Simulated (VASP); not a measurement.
# Zn26S27 (a cell with a defect) in VASP: single point with PBE

Aim: the single point of Zn26S27 (a cell with a defect) with PBE.

All numbers are computed with VASP 6.6.1; they aren't measurements. Logs are shortened: lines on timing, memory, paths and dates and some standing lists are left out, and cuts for length are marked.

### Step 1. The cell of the first run

The cell holds a defect, 53 atoms: a = 11.548 Å, b = 11.548 Å, c = 11.548 Å, α = 60.00°, β = 60.00°, γ = 60.00°.

### Step 2. Single point, PBE

Contents of INCAR:

```
PREC = Accurate
ENCUT = 400
EDIFF = 1E-6
ISMEAR = -1
SIGMA = 0.01
LREAL = Auto
LASPH = True
NELM = 120
ALGO = Normal
ISIF = 2
LWAVE = False
LCHARG = True
GGA = PE
LELF = True
LVHAR = True
NELECT = 476.0
NBANDS = 269
GGA_COMPAT = False
```

Contents of KPOINTS:

```
Automatic mesh
0
Gamma
  1 1 1
  0.25 0.25 0.25
```

Contents of POSCAR:

```
Zn26S27
1.0
    0.0000000000      8.1654911300      8.1654911300
    8.1654911300      0.0000000000      8.1654911300
    8.1654911300      8.1654911300      0.0000000000
Zn S
26 27
Direct
   -0.0035814747     -0.0056814096     -0.0015766963
   -0.0031265725     -0.0051593957      0.3447318667
   -0.3228320817      0.3307396282      0.6619416290
   -0.0009357061      0.3325826281     -0.0002122959
   -0.0032388131      0.3308015963      0.3423740784
   -0.0036144182      0.3311356852      0.6615647992
   -0.0031946027      0.6751083814     -0.0019897762
   -0.0014318183      0.6668131057      0.3341820420
   -0.0031164690      0.6774850908      0.6621010805
    0.3346093280     -0.0028690865     -0.0002261346
    0.3328728128     -0.0053100296      0.3423543000
    0.3331676511     -0.0056661013      0.6616300739
    0.3343548424      0.3323482270     -0.0004209790
    0.3328006187      0.3307772254      0.3344383646
    0.3345745475      0.3325842202      0.6642971517
    0.3328232750      0.6670969833     -0.0019830405
    0.3330679633      0.6669307961      0.3343171227
    0.3328667507      0.6751556535      0.6619066035
    0.6770453133     -0.0052108929     -0.0019857348
    0.6689127345     -0.0034563751      0.3341517315
    0.6795071982     -0.0051776432      0.6620456644
    0.6691764051      0.3307628356     -0.0019768560
    0.6690393649      0.3309160413      0.3343131425
    0.6690450596      0.6669224684     -0.0018091380
    0.6685466818      0.6664997749      0.3338312364
    0.6689961955      0.6668862183      0.6636306884
    0.2507158440      0.2486128474      0.2500155799
    0.2503729375      0.2482551224      0.5840417832
    0.2509752282      0.2489637142      0.9163305527
    0.2512346737      0.5826219665      0.2500092729
    0.2510270928      0.5826204969      0.5841603921
    0.2506644080      0.5826716268      0.9159686638
    0.2510574646      0.9167383052      0.2499862491
    0.2459503621      0.9171511402      0.5844364318
    0.2503633238      0.9166278404      0.9156609665
    0.5847049398      0.2491543947      0.2499996592
    0.5846437065      0.2489535495      0.5841673114
    0.5846884681      0.2486175623      0.9160028933
    0.5848771279      0.5827729066      0.2501510280
    0.5844268182      0.5823274956      0.5838953131
    0.5847029804      0.5826132102      0.9164664906
    0.5844056315      0.9164847381      0.2498191435
    0.5850078610      0.9168343191      0.5842098686
    0.5846847329      0.9167169348      0.9163442689
    0.9188246464      0.2489793287      0.2499640827
    0.9192100488      0.2438332818      0.5844489234
    0.9187299797      0.2482512647      0.9156460256
    0.9185783048      0.5822818155      0.2498072642
    0.9189915684      0.5827763969      0.5842493028
    0.9188178495      0.5826255793      0.9163279809
    0.9189235382      0.9167986200      0.2503020293
    0.9218385496      0.9198240964      0.5871379227
    0.9190994002      0.9171229116      0.9113246076
```

Potentials or basis: VASP PAW PBE potentials, release 64 (Zn, S).

On the command line:

```
> cat potpaw_PBE.64/Zn/POTCAR potpaw_PBE.64/S/POTCAR > POTCAR
> mpirun -np 1 vasp_std > vasp.out
```

OUTCAR:

```text
PREC = Accurate
   ENCUT = 400
   EDIFF = 1E-6
   ISMEAR = -1
   LREAL = Auto
   LASPH = True
   NELM = 120
   ISIF = 2
   GGA = PE
   NELECT = 476.0

 ion  position               nearest neighbor table
   1  0.996  0.994  0.998-  53 2.28  51 2.38  47 2.40  35 2.40
   2  0.997  0.995  0.345-  52 2.29  51 2.36  45 2.40  33 2.40
   3  0.677  0.331  0.662-  46 2.28  40 2.37  37 2.38  38 2.40
   4  0.999  0.333  1.000-  47 2.35  50 2.36  45 2.36  29 2.38
   5  0.997  0.331  0.342-  46 2.28  48 2.37  45 2.38  27 2.40
   6  0.996  0.331  0.662-  46 2.28  49 2.38  28 2.40  47 2.40
[... 25 lines left out ...]
  32  0.251  0.583  0.916-  16 2.34  13 2.36   7 2.39  18 2.40
  33  0.251  0.917  0.250-  17 2.36  10 2.36  11 2.38   2 2.40
  34  0.246  0.917  0.584-  12 2.28  18 2.28  11 2.28
  35  0.250  0.917  0.916-  10 2.35  16 2.35   1 2.40  12 2.40
  36  0.585  0.249  0.250-  23 2.36  14 2.38  22 2.38  20 2.38
  37  0.585  0.249  0.584-  23 2.36  15 2.36   3 2.38  21 2.40
  38  0.585  0.249  0.916-  22 2.34  13 2.36  19 2.39   3 2.40
  39  0.585  0.583  0.250-  25 2.37  17 2.37  23 2.37  24 2.38
  40  0.584  0.582  0.584-  26 2.35  25 2.36  18 2.37   3 2.37
  41  0.585  0.583  0.916-  24 2.36  22 2.37  16 2.38  26 2.38
  42  0.584  0.916  0.250-  20 2.35  25 2.36  11 2.37  19 2.38
  43  0.585  0.917  0.584-  26 2.36  20 2.36  21 2.36  12 2.38
  44  0.585  0.917  0.916-  24 2.36  10 2.36  19 2.38  21 2.40
  45  0.919  0.249  0.250-  23 2.36   4 2.36   5 2.38   2 2.40
  46  0.919  0.244  0.584-   6 2.28   3 2.28   5 2.28
  47  0.919  0.248  0.916-   4 2.35  22 2.35   1 2.40   6 2.40
  48  0.919  0.582  0.250-   8 2.35  25 2.36   5 2.37   7 2.38
  49  0.919  0.583  0.584-  26 2.36   8 2.36   9 2.36   6 2.38
  50  0.919  0.583  0.916-  24 2.36   4 2.36   7 2.38   9 2.40
  51  0.919  0.917  0.250-   8 2.36  20 2.36   2 2.36   1 2.38
  52  0.922  0.920  0.587-  21 2.29   9 2.29   2 2.29
  53  0.919  0.917  0.911-   1 2.28   7 2.28  19 2.28

  LATTYP: Found a face centered cubic cell.
 ALAT       =    16.3309822600

  Lattice vectors:

 A1 = (   0.0000000000,   8.1654911300,   8.1654911300)
 A2 = (   8.1654911300,   0.0000000000,   8.1654911300)
 A3 = (   8.1654911300,   8.1654911300,   0.0000000000)

Analysis of symmetry for initial positions (statically):
=====================================================================
 Subroutine PRICEL returns:
 Original cell was already a primitive cell.

 Routine SETGRP: Setting up the symmetry group for a
 face centered cubic supercell.

 Subroutine GETGRP returns: Found  1 space group operations
 (whereof  1 operations were pure point group operations)
 out of a pool of 48 trial point group operations.

The static configuration has the point symmetry C_1 .

Analysis of symmetry for dynamics (positions and initial velocities):
=====================================================================
 Subroutine PRICEL returns:
 Original cell was already a primitive cell.

 Routine SETGRP: Setting up the symmetry group for a
 face centered cubic supercell.

 Subroutine GETGRP returns: Found  1 space group operations
 (whereof  1 operations were pure point group operations)
 out of a pool of 48 trial point group operations.

The dynamic configuration has the point symmetry C_1 .

 Subroutine INISYM returns: Found  1 space group operations
 (whereof  1 operations are pure point group operations),
 and found     1 'primitive' translations

----------------------------------------------------------------------------------------

                                     Primitive cell

  volume of cell :    1088.8722

  direct lattice vectors                    reciprocal lattice vectors
     0.000000000  8.165491130  8.165491130    -0.061233304  0.061233304  0.061233304
     8.165491130  0.000000000  8.165491130     0.061233304 -0.061233304  0.061233304
     8.165491130  8.165491130  0.000000000     0.061233304  0.061233304 -0.061233304

  length of vectors
    11.547748299 11.547748299 11.547748299     0.106059194  0.106059194  0.106059194

  position of ions in fractional coordinates (direct lattice)
     0.996418525  0.994318590  0.998423304
     0.996873427  0.994840604  0.344731867
     0.677167918  0.330739628  0.661941629
     0.999064294  0.332582628  0.999787704
     0.996761187  0.330801596  0.342374078
     0.996385582  0.331135685  0.661564799
[... 45 lines left out ...]
     0.921838550  0.919824096  0.587137923
     0.919099400  0.917122912  0.911324608

  ion indices of the primitive-cell ions
   primitive index   ion index
                 1           1
                 2           2
                 3           3
                 4           4
                 5           5
                 6           6
[... 45 lines left out ...]
                52          52
                53          53

----------------------------------------------------------------------------------------

 KPOINTS: Automatic mesh

Automatic generation of k-mesh.
 Grid dimensions read from file:
 generate k-points for:    1    1    1

 Generating k-lattice:

  Cartesian coordinates                     Fractional coordinates (reciprocal lattice)
    -0.061233304  0.061233304  0.061233304     1.000000000  0.000000000  0.000000000
     0.061233304 -0.061233304  0.061233304     0.000000000  1.000000000  0.000000000
     0.061233304  0.061233304 -0.061233304     0.000000000  0.000000000  1.000000000

  Length of vectors
     0.106059194  0.106059194  0.106059194

  Shift w.r.t. Gamma in fractional coordinates (k-lattice)
     0.250000000  0.250000000  0.250000000

 Subroutine IBZKPT returns following result:
 ===========================================

 Found      4 irreducible k-points:

 Following reciprocal coordinates:
            Coordinates               Weight
  0.250000  0.250000  0.250000      2.000000
  0.250000  0.000000  0.000000      2.000000
  0.000000  0.000000 -0.250000      2.000000
  0.000000  0.250000  0.000000      2.000000
   k-points           NKPTS =      4   k-points in BZ     NKDIM =      4   number of bands    NBANDS=    269
   number of dos      NEDOS =    301   number of ions     NIONS =     53
   total plane-waves  NPLWV = 512000
   dimension x,y,z NGX =    80 NGY =   80 NGZ =   80
   dimension x,y,z NGXF=   160 NGYF=  160 NGZF=  160
   ions per type =              26  27
   NGX,Y,Z   is equivalent  to a cutoff of  11.52, 11.52, 11.52 a.u.
   NGXF,Y,Z  is equivalent  to a cutoff of  23.03, 23.03, 23.03 a.u.
 SYSTEM =  unknown system
   PREC   = accura    normal or accurate (medium, high low for compatibility)
   ISTART =      0    job   : 0-new  1-cont  2-samecut
   ICHARG =      2    charge: 1-file 2-atom 10-const
   ISPIN  =      1    spin polarized calculation?
   LNONCOLLINEAR =      F non collinear calculations
   LSORBIT =      F    spin-orbit coupling
   LASPH  =      T    aspherical Exc in radial PAW
   ENCUT  =  400.0 eV  29.40 Ry    5.42 a.u.  18.83 18.83 18.83*2*pi/ulx,y,z
   NELM   =    120;   NELMIN=  2; NELMDL= -5     # of ELM steps
   EDIFF  = 0.1E-05   stopping-criterion for ELM
   LREAL  =      T    real-space projection
   EDIFFG = 0.1E-04   stopping-criterion for IOM
   NSW    =      0    number of steps for IOM
   IBRION =     -1    ionic relax: 0-MD 1-quasi-New 2-CG
   NFREE  =      0    steps in history (QN), initial steepest desc. (CG)
   ISIF   =      2    stress and relaxation
   ISYM   =      2    0-nonsym 1-usesym 2-fastsym
   POTIM  = 0.5000    time-step for ionic-motion
   TEBEG  =    0.0;   TEEND  =   0.0 temperature during run
   PSTRESS=    0.0 pullay stress
   NELECT =     476.0000    total number of electrons
   NUPDOWN=      -1.0000    fix difference up-down
   EMIN   =  10.00;   EMAX   =-10.00  energy-range for DOS
   EFERMI =   0.00;   METHOD = LEGACY
   ISMEAR =    -1;   SIGMA  =   0.01  broadening in eV -4-tet -1-fermi 0-gaus
   EFERMI_NEDOS =   21; number of points for ismear=-14 and -15
   IALGO  =     38    algorithm
   IMIX   =      4    mixing-type and parameters
     AMIX     =   0.40;   BMIX     =  1.00
     AMIX_MAG =   1.60;   BMIX_MAG =  1.00
  volume/ion in A,a.u.               =      20.54       138.64
  Fermi-wavevector in a.u.,A,eV,Ry     =   1.242467  2.347922 21.003641  1.543724
  Thomas-Fermi vector in A             =   2.376820
   LORBIT       =      0    0 simple, 1 ext, 2 COOP (PROOUT), +10 PAW based schemes
   GGA     = PE    functional components
   LHFCALC =     F    Hartree Fock is set to
   AEXX    =    0.0000 exact exchange contribution
   IVDW    =     0    specifies the selected vdW correction
   LEPSILON=     F    determine dielectric tensor
   LRPA    =     F    only Hartree local field effects (RPA)
 non-spin polarized calculation
  energy-cutoff  :      400.00
  volume of cell :     1088.87
 maximum number of plane-waves:     19789
 NGX is ok and might be reduce to    80
   NGX = 37   NGY = 37   NGZ = 37

 number of electron     476.0000053 magnetization

 Free energy of the ion-electron system (eV)
  ---------------------------------------------------
  ext. energy  EPLUGINS =         0.00000000
  ---------------------------------------------------
  free energy    TOTEN  =      -173.46169328 eV

  energy without entropy =     -173.46169328  energy(sigma->0) =     -173.46169328

 E-fermi :   2.2941     XC(G=0):  -9.4594

 val. band max:        2.0414746848   @ k =   0.0000   0.2500   0.0000
 cond. band min:       4.3233093834   @ k =   0.0000   0.0000  -0.2500
 fundamental gap:      2.2818346986
 Fermi energy:         2.2940844347

 k-point     1 :       0.2500    0.2500    0.2500
  band No.  band energies     occupation
      1     -11.1040      2.00000
      2     -10.7521      2.00000
      3     -10.5949      2.00000
      4     -10.5810      2.00000
      5     -10.5808      2.00000
      6     -10.4677      2.00000
[... 1001 lines left out ...]
    249       5.7163      0.00000
    250       5.7766      0.00000
 [bands above 250 left out]

------------------------ aborting loop because EDIFF is reached ----------------------------------------

  FORCE on cell =-STRESS in cart. coord.  units (eV):
  Direction    XX          YY          ZZ          XY          YZ          ZX
  --------------------------------------------------------------------------------------
  -------------------------------------------------------------------------------------
  Total       16.8641345     16.8690329     16.8670584      0.4670645      0.5666518      0.5981547
  in kB       24.8140532     24.8212608     24.8183556      0.6872432      0.8337770      0.8801307
  external PRESSURE =      24.8178899 kB  Pullay stress =       0.0000000 kB

 VOLUME and BASIS-vectors are now :
 -----------------------------------------------------------------------------
  energy-cutoff  :      400.00
  volume of cell :     1088.87
      direct lattice vectors                 reciprocal lattice vectors
     0.000000000  8.165491130  8.165491130    -0.061233304  0.061233304  0.061233304
     8.165491130  0.000000000  8.165491130     0.061233304 -0.061233304  0.061233304
     8.165491130  8.165491130  0.000000000     0.061233304  0.061233304 -0.061233304

 POSITION                                       TOTAL-FORCE (eV/Angst)
 -----------------------------------------------------------------------------------
     16.27172     16.28886     16.25535         0.018757      0.020871      0.016654
     10.93827     10.95487     16.26332         0.030758      0.034053      0.031911
      8.10573     10.93449      8.23006         0.038158      0.033822      0.029745
     10.87946     16.32161     10.87355         0.026632      0.040795      0.034927
      5.49681     10.93470     10.84020         0.028112      0.033438      0.031171
      8.10589     13.53798     10.83986         0.016913      0.026564      0.013787
[... 45 lines left out ...]
     12.30509     12.32153     15.03808        -0.047110     -0.045237     -0.043069
     14.93017     14.94631     14.99366        -0.018927     -0.018948      0.049458
 -----------------------------------------------------------------------------------
    total drift:                                0.000798      0.015765     -0.007493

  FREE ENERGIE OF THE ION-ELECTRON SYSTEM (eV)
  ---------------------------------------------------
  free  energy   TOTEN  =      -173.4616932843 eV

  energy  without entropy=     -173.4616932843  energy(sigma->0) =     -173.46169328
```

It took 42 min on 1 thread of Intel Xeon Platinum 8488C (Sapphire Rapids), shared host; peak memory 1.2 GiB.

What came out:

| Item | Value |
| --- | --- |
| Free energy | -173.4617 eV |
| Largest force | 0.080 eV/Å |

Forces in eV/Å, atoms in the order of the input:
```
Zn   0.019  0.021  0.017
Zn   0.031  0.034  0.032
Zn   0.038  0.034  0.030
Zn   0.027  0.041  0.035
Zn   0.028  0.033  0.031
Zn   0.017  0.027  0.014
Zn   0.036  0.039  0.023
Zn   0.022  0.027  0.023
Zn   0.032  0.035  0.028
Zn   0.037  0.028  0.032
Zn   0.032  0.031  0.030
Zn   0.020  0.023  0.017
Zn   0.047  0.050  0.041
Zn   0.017  0.017  0.031
Zn   0.039  0.041  0.021
Zn   0.020  0.037  0.014
Zn   0.032  0.029  0.031
Zn   0.032  0.038  0.028
Zn   0.038  0.039  0.024
Zn   0.024  0.023  0.022
Zn   0.039  0.036  0.029
Zn   0.035  0.020  0.015
Zn   0.033  0.030  0.032
Zn   0.037  0.034  0.027
Zn   0.033  0.035  0.034
Zn   0.026  0.029  0.017
S   -0.033 -0.033 -0.026
S   -0.025 -0.028 -0.025
S   -0.038 -0.040 -0.031
S   -0.029 -0.031 -0.026
S   -0.027 -0.044 -0.035
S   -0.034 -0.029 -0.027
S   -0.027 -0.041 -0.039
S    0.048 -0.020 -0.018
S   -0.025 -0.028 -0.021
S   -0.030 -0.032 -0.027
S   -0.044 -0.028 -0.035
S   -0.029 -0.035 -0.027
S   -0.036 -0.035 -0.032
S   -0.026 -0.025 -0.029
S   -0.032 -0.033 -0.025
S   -0.030 -0.036 -0.017
S   -0.034 -0.045 -0.041
S   -0.043 -0.041 -0.022
S   -0.039 -0.027 -0.039
S   -0.018  0.047 -0.019
S   -0.027 -0.027 -0.022
S   -0.032 -0.033 -0.015
S   -0.035 -0.038 -0.033
S   -0.038 -0.043 -0.022
S   -0.040 -0.042 -0.030
S   -0.047 -0.045 -0.043
S   -0.019 -0.019  0.049
```

Caveat: the cell carries a net charge on a neutralising background, which shifts energy and pressure; the cell is charged against a uniform background, so pressure and absolute levels hang on convention.
